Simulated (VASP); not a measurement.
# C (P6_3/mmc) in VASP: a series of runs

The runs below take C through elastic constants, with LDA.

Program: VASP 6.6.1. These are calculated values, not measurements. Logs are shortened: lines on timing, memory, paths and dates and some standing lists are left out, and cuts for length are marked.

## 1. The cell of the first run

It takes space group P6_3/mmc (No. 194, hexagonal). Conventional cell: a = 2.421 Å, b = 2.421 Å, c = 5.629 Å, α = 90.00°, β = 90.00°, γ = 120.00°. C (site symmetry -6m2) has 3 C at 1.40 Å within 1.9 Å. C (site symmetry -6m2) has 3 C at 1.40 Å within 1.9 Å.

## 2. Elastic constants, LDA

INCAR reads:

```
SYSTEM = C
PREC = Accurate ; ENCUT = 600
EDIFF = 1E-8 ; ISMEAR = 0
SIGMA = 0.01 ; LREAL = .False.
LASPH = .True. ; NELM = 100
ALGO = Normal ; ISIF = 3
LWAVE = .False. ; LCHARG = .False.
NBANDS = 16 ; IBRION = 6
NFREE = 2 ; POTIM = 0.015
NSW = 1
```

KPOINTS reads:

```
Automatic mesh
0
Gamma
  10 10 4
  0 0 0
```

POSCAR reads:

```
C
1.0
    2.4205214512      0.0000000000      0.0000000000
   -1.2102607256      2.0962330671      0.0000000000
    0.0000000000      0.0000000000      5.6290709445
C
4
Direct
    0.0000000000      0.0000000000      0.0025000000
    0.0000000000      0.0000000000      0.5025000000
    0.3333333333      0.6666666667      0.0025000000
    0.6666666667      0.3333333333      0.5025000000
```

Potentials or basis: VASP PAW LDA potentials, release 64 (C).

Launch:

```
$ cat potpaw_LDA.64/C/POTCAR > POTCAR
$ mpirun -np 1 vasp_std > vasp.out
```

OUTCAR:

```text
SYSTEM = C
   PREC = Accurate
   ENCUT = 600
   EDIFF = 1E-8
   ISMEAR = 0
   LREAL = .False.
   LASPH = .True.
   NELM = 100
   ISIF = 3
   IBRION = 6
   NFREE = 2
   POTIM = 0.015
   NSW = 1

 ion  position               nearest neighbor table
   1  0.000  0.000  0.002-   3 1.40   3 1.40   3 1.40
   2  0.000  0.000  0.502-   4 1.40   4 1.40   4 1.40
   3  0.333  0.667  0.002-   1 1.40   1 1.40   1 1.40
   4  0.667  0.333  0.502-   2 1.40   2 1.40   2 1.40

  LATTYP: Found a hexagonal cell.
 ALAT       =     2.4205214512
 C/A-ratio  =     2.3255612718

  Lattice vectors:

 A1 = (   2.4205214512,   0.0000000000,   0.0000000000)
 A2 = (  -1.2102607256,   2.0962330671,   0.0000000000)
 A3 = (   0.0000000000,   0.0000000000,   5.6290709445)

Analysis of symmetry for initial positions (statically):
=====================================================================
 Subroutine PRICEL returns:
 Original cell was already a primitive cell.

 Routine SETGRP: Setting up the symmetry group for a
 hexagonal supercell.

 Subroutine GETGRP returns: Found 24 space group operations
 (whereof  6 operations were pure point group operations)
 out of a pool of 24 trial point group operations.

The static configuration has the point symmetry C_3v.
 The point group associated with its full space group is D_6h.

Analysis of symmetry for dynamics (positions and initial velocities):
=====================================================================
 Subroutine PRICEL returns:
 Original cell was already a primitive cell.

 Routine SETGRP: Setting up the symmetry group for a
 hexagonal supercell.

 Subroutine GETGRP returns: Found 24 space group operations
 (whereof  6 operations were pure point group operations)
 out of a pool of 24 trial point group operations.

The dynamic configuration has the point symmetry C_3v.
 The point group associated with its full space group is D_6h.

 Subroutine INISYM returns: Found 24 space group operations
 (whereof  6 operations are pure point group operations),
 and found     1 'primitive' translations

----------------------------------------------------------------------------------------

                                     Primitive cell

  volume of cell :      28.5618

  direct lattice vectors                    reciprocal lattice vectors
     2.420521451  0.000000000  0.000000000     0.413134120  0.238523095  0.000000000
    -1.210260726  2.096233067  0.000000000     0.000000000  0.477046191  0.000000000
     0.000000000  0.000000000  5.629070944     0.000000000  0.000000000  0.177649209

  length of vectors
     2.420521451  2.420521451  5.629070944     0.477046191  0.477046191  0.177649209

  position of ions in fractional coordinates (direct lattice)
     0.000000000  0.000000000  0.002500000
     0.000000000  0.000000000  0.502500000
     0.333333333  0.666666667  0.002500000
     0.666666667  0.333333333  0.502500000

  ion indices of the primitive-cell ions
   primitive index   ion index
                 1           1
                 2           2
                 3           3
                 4           4

----------------------------------------------------------------------------------------

 KPOINTS: Automatic mesh

Automatic generation of k-mesh.
 Grid dimensions read from file:
 generate k-points for:   10   10    4

 Generating k-lattice:

  Cartesian coordinates                     Fractional coordinates (reciprocal lattice)
     0.041313412  0.023852310  0.000000000     0.100000000 -0.000000000  0.000000000
     0.000000000  0.047704619  0.000000000     0.000000000  0.100000000  0.000000000
     0.000000000  0.000000000  0.044412302     0.000000000  0.000000000  0.250000000

  Length of vectors
     0.047704619  0.047704619  0.044412302

  Shift w.r.t. Gamma in fractional coordinates (k-lattice)
     0.000000000  0.000000000  0.000000000

 Subroutine IBZKPT returns following result:
 ===========================================

 Found     42 irreducible k-points:

 Following reciprocal coordinates:
            Coordinates               Weight
[... 63 lines left out ...]
     AMIX_MAG =   1.60;   BMIX_MAG =  1.00
  volume/ion in A,a.u.               =       7.14        48.19
  Fermi-wavevector in a.u.,A,eV,Ry     =   1.349542  2.550265 24.779797  1.821264
  Thomas-Fermi vector in A             =   2.477120
   LORBIT       =      0    0 simple, 1 ext, 2 COOP (PROOUT), +10 PAW based schemes
   GGA     = CA    functional components
   LHFCALC =     F    Hartree Fock is set to
   AEXX    =    0.0000 exact exchange contribution
   IVDW    =     0    specifies the selected vdW correction
   LEPSILON=     F    determine dielectric tensor
   LRPA    =     F    only Hartree local field effects (RPA)
 finite differences with symmetry
 non-spin polarized calculation
 Gauss-broadening in eV      SIGMA  =   0.01
  energy-cutoff  :      600.00
  volume of cell :       28.56
 maximum number of plane-waves:       966
 NGX is ok and might be reduce to    20
   NGX =  9   NGY =  9   NGZ = 23

--------------------------------------- Ionic step        1  -------------------------------------------

 number of electron      16.0000001 magnetization

 Free energy of the ion-electron system (eV)
  ---------------------------------------------------
  ext. energy  EPLUGINS =         0.00000000
  ---------------------------------------------------
  free energy    TOTEN  =       -40.25659137 eV

  energy without entropy =      -40.25659137  energy(sigma->0) =      -40.25659137

------------------------ aborting loop because EDIFF is reached ----------------------------------------

  FORCE on cell =-STRESS in cart. coord.  units (eV):
  Direction    XX          YY          ZZ          XY          YZ          ZX
  --------------------------------------------------------------------------------------
  -------------------------------------------------------------------------------------
  Total        2.8179216      2.8179216      2.5857177     -0.0000000     -0.0000000     -0.0000000
  in kB      158.0717523    158.0717523    145.0462379     -0.0000000     -0.0000000     -0.0000000
  external PRESSURE =     153.7299141 kB  Pullay stress =       0.0000000 kB
[... 95 lines left out ...]
  FREE ENERGIE OF THE ION-ELECTRON SYSTEM (eV)
  ---------------------------------------------------
  free  energy   TOTEN  =       -40.1853389897 eV

  energy  without entropy=      -40.1853389897  energy(sigma->0) =      -40.18533899

[... ionic steps 4 to 18 ...]

--------------------------------------- Ionic step       19  -------------------------------------------

 number of electron      16.0000001 magnetization

------------------------ aborting loop because EDIFF is reached ----------------------------------------
[... 71 lines left out ...]
--------------------------------------- Ionic step       21  -------------------------------------------

 number of electron      16.0000001 magnetization

 Free energy of the ion-electron system (eV)
  ---------------------------------------------------
  ext. energy  EPLUGINS =         0.00000000
  ---------------------------------------------------
  free energy    TOTEN  =       -40.25457476 eV

  energy without entropy =      -40.25457476  energy(sigma->0) =      -40.25457476

 E-fermi :   6.6224     XC(G=0): -12.0017

 val. band max:        6.5344066646   @ k =   0.3000   0.3000   0.0000
 cond. band min:       6.9056470696   @ k =   0.3000   0.3000   0.0000
 fundamental gap:      0.3712404050
 Fermi energy:         6.6223689555

 k-point     1 :       0.0000    0.0000    0.0000
  band No.  band energies     occupation
      1     -13.5674      2.00000
      2     -12.5143      2.00000
      3      -3.2718      2.00000
      4       1.1778      2.00000
      5       3.6823      2.00000
      6       3.6823      2.00000
[... 433 lines left out ...]
      3      -6.0113      2.00000
      4      -5.5630      2.00000
      5      -0.6251      2.00000
      6      -0.4043      2.00000
[... 8 lines left out ...]
     15      21.8144      0.00000
     16      22.7143      0.00000

 [... further k-points ...]

------------------------ aborting loop because EDIFF is reached ----------------------------------------

  FORCE on cell =-STRESS in cart. coord.  units (eV):
  Direction    XX          YY          ZZ          XY          YZ          ZX
  --------------------------------------------------------------------------------------
  -------------------------------------------------------------------------------------
  Total        2.8169969      2.8169969      2.5817261      0.0000000      0.0000000      0.0000000
  in kB      158.0198821    158.0198820    144.8223269      0.0000000      0.0000000      0.0000000
  external PRESSURE =     153.6206970 kB  Pullay stress =       0.0000000 kB
[... 19 lines left out ...]
  FREE ENERGIE OF THE ION-ELECTRON SYSTEM (eV)
  ---------------------------------------------------
  free  energy   TOTEN  =       -40.2545747572 eV

  energy  without entropy=      -40.2545747572  energy(sigma->0) =      -40.25457476

 INTERNAL STRAIN TENSORS FROM STRAINED CELLS
 ============================================

 INTERNAL STRAIN TENSOR FOR ION    1 for displacements in x,y,z  (eV/Angst):
          X           Y           Z          XY          YZ          ZX
  --------------------------------------------------------------------------------
  x     0.00000     0.00000     0.00000   -13.73352     0.00000     0.00000
  y   -13.78568    13.90219     0.00000    -0.00119     0.00008    -0.00013
  z     0.00000     0.00000     0.00000     0.00000     0.00297     0.00000

 INTERNAL STRAIN TENSORS FROM DISPLACED ATOMS
 ============================================

 INTERNAL STRAIN TENSOR FOR ION    1 for displacements in x,y,z  (eV/Angst):
          X           Y           Z          XY          YZ          ZX
  --------------------------------------------------------------------------------
  x    -0.00000    -0.00000     0.00000   -13.62720     0.00000     0.00000
  y   -13.62720    13.62720     0.00000     0.00000     0.00000     0.00000
  z     0.00000    -0.00000    -0.00000     0.00000    -0.00000     0.00000

 INTERNAL STRAIN TENSOR FOR ION    4 for displacements in x,y,z  (eV/Angst):
          X           Y           Z          XY          YZ          ZX
  --------------------------------------------------------------------------------
  x    -0.00000    -0.00000    -0.00000   -15.01523     0.00000     0.00000
  y   -15.01523    15.01523     0.00000     0.00000     0.00000     0.00000
  z     0.00000    -0.00000    -0.00000     0.00000     0.00000     0.00000

 Eigenvectors and eigenvalues of the dynamical matrix
 ----------------------------------------------------

   1 f  =   50.022587 THz   314.301185 2PiTHz 1668.573904 cm-1   206.876705 meV
             X         Y         Z           dx          dy          dz
      0.000000  0.000000  0.014073    -0.500026    0.000000   -0.000000
      0.000000  0.000000  2.828608    -0.500026    0.000000   -0.000000
     -0.000000  1.397489  0.014073     0.499974   -0.000000    0.000000
      1.210261  0.698744  2.828608     0.499974   -0.000000   -0.000000
[... 71 lines left out ...]
  12 f/i=    0.002557 THz     0.016065 2PiTHz    0.085287 cm-1     0.010574 meV
             X         Y         Z           dx          dy          dz
      0.000000  0.000000  0.014073     0.232261   -0.442752    0.000000
      0.000000  0.000000  2.828608     0.232261   -0.442752    0.000000
     -0.000000  1.397489  0.014073     0.232285   -0.442797    0.000000
      1.210261  0.698744  2.828608     0.232285   -0.442797    0.000000

--------------------------------------------------------------------------------------------------------

 ELASTIC MODULI CONTR FROM IONIC RELAXATION (kBar)
 Direction    XX          YY          ZZ          XY          YZ          ZX
 --------------------------------------------------------------------------------
 XX        -613.3864    613.3864     -0.0000      0.0000      0.0000      0.0000
 YY         613.3864   -613.3864      0.0000     -0.0000     -0.0000      0.0000
 ZZ          -0.0000      0.0000     -0.0000     -0.0000     -0.0000      0.0000
 XY           0.0000     -0.0000     -0.0000   -613.3864      0.0000      0.0000
 YZ           0.0000     -0.0000     -0.0000      0.0000     -0.0000      0.0000
 ZX           0.0000      0.0000      0.0000      0.0000      0.0000      0.0000
 --------------------------------------------------------------------------------

 TOTAL ELASTIC MODULI (kBar)
 Direction    XX          YY          ZZ          XY          YZ          ZX
 --------------------------------------------------------------------------------
 XX       13175.6616   3188.5506   -103.2453      0.0000      0.0000     -0.0000
 YY        3188.5506  13175.6616   -103.2453     -0.0000      0.0000     -0.0000
 ZZ        -103.2453   -103.2453   1569.0033     -0.0000      0.0000      0.0000
 XY           0.0000     -0.0000     -0.0000   4993.5555      0.0000      0.0000
 YZ          -0.0000      0.0000      0.0000      0.0000    204.1754      0.0000
 ZX          -0.0000      0.0000      0.0000      0.0000      0.0000    204.1760
 --------------------------------------------------------------------------------
```

Wall time 16 min (1 thread of AMD EPYC 7R13, shared host); peak memory 0.22 GiB.

Results:

```
Voigt bulk modulus            : 392 GPa
Highest phonon frequency at Γ : 1669 cm⁻¹
```

Phonon frequencies in cm⁻¹ (negative: imaginary):
| q point | frequencies |
| --- | --- |
| (0.000, 0.000, 0.000) | 0 0 0 84 84 293 855 882 1642 1642 1669 1669 |

Elastic tensor in Voigt notation (GPa, in the Cartesian axes of the cell as first typed):
```
1333  335    5    0    0    0
 335 1333    5    0    0    0
   5    5  171    0    0    0
   0    0    0   20    0    0
   0    0    0    0   20    0
   0    0    0    0    0  499
```

Clamped-ion elastic tensor (GPa):
```
1395  273    5    0    0    0
 273 1395    5    0    0    0
   5    5  171    0    0    0
   0    0    0   20    0    0
   0    0    0    0   20    0
   0    0    0    0    0  561
```

Pressure term: the pressures along x, y and z are 15.8, 15.8 and 14.5 GPa, from the first "in kB" line of OUTCAR. VASP's IBRION = 6 tables leave the pressure out of the nine constants of the upper-left block (C11, C12, …, C33). This is a convention, and it matters only for a stressed cell: the moduli and the test of stability need the slopes of stress against strain, which include it. So each of those nine had the mean of the pressures along its two axes added, and the others, such as C44, are unchanged. For a stress that isn't hydrostatic this is approximate, and the constants may still be off by about 1.3 GPa. That makes C11 1333 GPa in place of 1318, and the Voigt bulk modulus 392 GPa in place of 376. The table in the OUTCAR excerpt is as VASP printed it.

Caveat: the cell is under stress, which shifts elastic constants.

## 3. Elastic constants, LDA

This run uses another cell than the first one, of 7.42 Å³/atom, 1.039 times its volume.

INCAR reads:

```
PREC = Accurate
ENCUT = 600
EDIFF = 1E-8
ISMEAR = 0
SIGMA = 0.01
LREAL = F
LASPH = T
NELM = 60
ALGO = Normal
ISIF = 3
LWAVE = F
LCHARG = F
IBRION = 6
NFREE = 2
POTIM = 0.015
NSW = 1
```

KPOINTS reads:

```
regular mesh
0
Gamma
  10 10 4
```

POSCAR reads:

```
C
1.0
    2.4277632316      0.0000000000      0.0000000000
   -1.2138816158      2.1025046330      0.0000000000
    0.0000000000      0.0000000000      5.8156141028
C
4
Direct
    0.0000000000      0.0000000000      0.0025000000
    0.0000000000      0.0000000000      0.5025000000
    0.3333333333      0.6666666667      0.0025000000
    0.6666666667      0.3333333333      0.5025000000
```

Potentials or basis: VASP PAW LDA potentials, release 64 (C).

Launch:

```
$ cat potpaw_LDA.64/C/POTCAR > POTCAR
$ mpirun -np 1 vasp_std > vasp.out
```

OUTCAR:

```text
PREC = Accurate
   ENCUT = 600
   EDIFF = 1E-8
   ISMEAR = 0
   LREAL = F
   LASPH = T
   NELM = 60
   ISIF = 3
   IBRION = 6
   NFREE = 2
   POTIM = 0.015
   NSW = 1

 ion  position               nearest neighbor table
   1  0.000  0.000  0.002-   3 1.40   3 1.40   3 1.40
   2  0.000  0.000  0.502-   4 1.40   4 1.40   4 1.40
   3  0.333  0.667  0.002-   1 1.40   1 1.40   1 1.40
[... 906 lines left out ...]
  12 f/i=    0.001641 THz     0.010313 2PiTHz    0.054753 cm-1     0.006788 meV
             X         Y         Z           dx          dy          dz
      0.000000  0.000000  0.014539    -0.326389   -0.378752    0.000000
      0.000000  0.000000  2.922346    -0.326389   -0.378752    0.000000
     -0.000000  1.401670  0.014539    -0.326411   -0.378777    0.000000
      1.213882  0.700835  2.922346    -0.326411   -0.378777    0.000000

--------------------------------------------------------------------------------------------------------

 ELASTIC MODULI CONTR FROM IONIC RELAXATION (kBar)
 Direction    XX          YY          ZZ          XY          YZ          ZX
 --------------------------------------------------------------------------------
 XX        -487.2125    487.2125      0.0000      0.0000      0.0000      0.0000
 YY         487.2125   -487.2125     -0.0000     -0.0000      0.0000      0.0000
 ZZ           0.0000     -0.0000     -0.0000     -0.0000      0.0000      0.0000
 XY           0.0000     -0.0000     -0.0000   -487.2125      0.0000      0.0000
 YZ           0.0000      0.0000      0.0000      0.0000      0.0000      0.0000
 ZX           0.0000      0.0000      0.0000      0.0000      0.0000      0.0000
 --------------------------------------------------------------------------------

 TOTAL ELASTIC MODULI (kBar)
 Direction    XX          YY          ZZ          XY          YZ          ZX
 --------------------------------------------------------------------------------
 XX       12751.3625   2806.4963    -92.6885      0.0000     -0.0000      0.0000
 YY        2806.4963  12751.3625    -92.6885     -0.0000      0.0000      0.0000
 ZZ         -92.6885    -92.6885   1204.5032      0.0000      0.0000      0.0000
 XY           0.0000     -0.0000      0.0000   4972.4331      0.0000     -0.0000
 YZ          -0.0000      0.0000      0.0000      0.0000    156.9394      0.0000
 ZX          -0.0000     -0.0000      0.0000      0.0000      0.0000    156.9398
 --------------------------------------------------------------------------------
```

It took 11 min on 1 thread of AMD EPYC 7R13, shared host; peak memory 0.2 GiB.

Results:

* Voigt bulk modulus: 365 GPa
* Highest phonon frequency at Γ: 1652 cm⁻¹

Phonon frequencies in cm⁻¹ (negative: imaginary):
```csv
q point,frequencies
"(0.000, 0.000, 0.000)",0 0 0 79 79 253 864 883 1632 1632 1652 1652
```

Elastic tensor in Voigt notation (GPa, in the Cartesian axes of the cell as first typed):
```
1286  291    1    0    0    0
 291 1286    1    0    0    0
   1    1  130    0    0    0
   0    0    0   16    0    0
   0    0    0    0   16    0
   0    0    0    0    0  497
```

Clamped-ion elastic tensor (GPa):
```
1335  243    1    0    0    0
 243 1335    1    0    0    0
   1    1  130    0    0    0
   0    0    0   16    0    0
   0    0    0    0   16    0
   0    0    0    0    0  546
```

Pressure term: here the pressures along x, y and z are 10.8, 10.8 and 9.5 GPa, so each of the nine constants of the upper-left block (C11, C12, …, C33) had the mean of the pressures along its two axes added. For a stress that isn't hydrostatic this is approximate, and the constants may still be off by about 1.2 GPa. That makes C11 1286 GPa in place of 1275, and the Voigt bulk modulus 365 GPa in place of 355. The table in the OUTCAR excerpt is as VASP printed it.

Caveat: the cell is under stress, which shifts elastic constants.
